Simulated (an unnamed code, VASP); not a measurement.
## One calculation of In, two programs

File INCAR:

```
SYSTEM = In
PREC = Accurate
ENCUT = 600
EDIFF = 1E-6
ISMEAR = -1
SIGMA = 0.1
LREAL = .False.
LASPH = .True.
NELM = 60
ALGO = Normal
ISIF = 3
LWAVE = .False.
LCHARG = .False.
GGA = PE
IBRION = 2
NSW = 80
EDIFFG = -0.01
```

File KPOINTS:

```
regular mesh
0
Gamma
  8 8 8
  0 0 0
```

The input POSCAR:

```
In
1.0
    0.0000000000      3.2801942926      3.2801942926
    3.2801942926      0.0000000000      3.2801942926
    3.2801942926      3.2801942926      0.0000000000
In
2
Direct
    0.1250000000      0.1250000000      0.1250000000
    0.8750000000      0.8750000000      0.8750000000
```

Input for the unnamed code:

```yaml
crystal:
  lattice:
    - [0.0, 3.2801942926, 3.2801942926]
    - [3.2801942926, 0.0, 3.2801942926]
    - [3.2801942926, 3.2801942926, 0.0]
  atoms:
    - { symbol: In, position: [0.125, 0.125, 0.125] }
    - { symbol: In, position: [0.875, 0.875, 0.875] }
hamiltonian:
  xc: pbe
  pseudopotentials:
    kind: paw
    paw:
      In: "pseudopotentials/In.paw"
basis:
  ecutwfc: 420
  fft_grid_basis: typed
kpoints:
  mp_grid: { grid: [8, 8, 8], shift: [0, 0, 0] }
magnetization:
  spin_polarized: false
scf:
  occupations: { method: fermi_dirac, width: 0.1 }
relax:
  max_steps: 60
  f_tol: 0.01
  cell: {}
```

Alike in both runs: task relaxation of cell and atoms; functional PBE; k mesh 8 × 8 × 8; occupations fermi-dirac, width 0.1 eV; no spin polarisation.

|  | VASP | unnamed code |
| --- | --- | --- |
| version | VASP 6.6.1 | unnamed code |
| potentials or method | VASP PAW PBE potentials, release 64 (In_d) | plane waves (420 eV) with PAW, scalar-relativistic |
| plane-wave cutoff (eV) | 600 | 420 |
| valence electrons in the cell | 26 | 26 |

```csv
,VASP,unnamed code,unnamed code less VASP
relaxed volume (Å³/atom),38.06,38.06,+0.001
relaxed length of the cell vector where the two differ most in proportion (Å),4.757,4.757,0.0000
```
